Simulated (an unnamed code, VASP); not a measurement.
Sc4S3 in VASP and in the unnamed code

```
Sc S
1.0
     1.81272    1.04657   11.73603
    -1.81272    1.04657   11.73603
     0.00000   -2.09315   11.73603
Sc S
4 3
Cartesian
  0.0000 0.0000 4.5751
  0.0000 0.0000 25.0634
  0.0000 0.0000 30.6330
  0.0000 0.0000 10.1447
  0.0000 0.0000 14.8173
  0.0000 0.0000 0.0000
  0.0000 0.0000 20.3908
```

Alike in both runs: functional PBE; k mesh 5 × 5 × 5; occupations gaussian, width 0.2 eV; no spin polarisation.

The unnamed code relaxed the structure, and its values are those at the end. VASP's run is a single point on that final structure, the one shown.

```csv
,VASP,unnamed code
version,VASP 6.6.1,unnamed code
potentials or method,"VASP PAW PBE potentials, release 64 (Sc_sv, S)","scalar-relativistic, plane waves, PAW"
plane-wave cutoff (eV),520,420
valence electrons in the cell,62,62
```

```csv
,VASP,unnamed code,unnamed code less VASP
gap on the k mesh at the Fermi level (eV),none,none,-
pressure (GPa),0.3,0.0,-0.22
rms of the force components (eV/Å),0.008,0.011,+0.0027
```

A gap of «none» marks a metal or a gap that the smearing closes. The functional is the same, so the differences come from potentials, cutoffs and numerics.

The k mesh is coarse, so the values compare programs but aren't converged.

Cost of the runs:

|  | VASP | unnamed code |
| --- | --- | --- |
| wall time | not given | 18 s |
| run on | 1 core | 1 thread |
| processor | Intel Xeon Platinum 8259CL (Skylake/Cascade Lake) | Intel Xeon 6975P-C (Granite Rapids) |
| launch command | `mpirun -np 1 vasp_std > vasp.out` | `dft run input.yaml --threads 1 --pin off --max-ram 2560MiB --backend cpu --events-out ev --progress --plain --runs-dir out` |

Each time is that of a single run on a shared host, so it is rough. The unnamed code's time covers its whole relaxation, of 5 steps. The unnamed code was a development build.
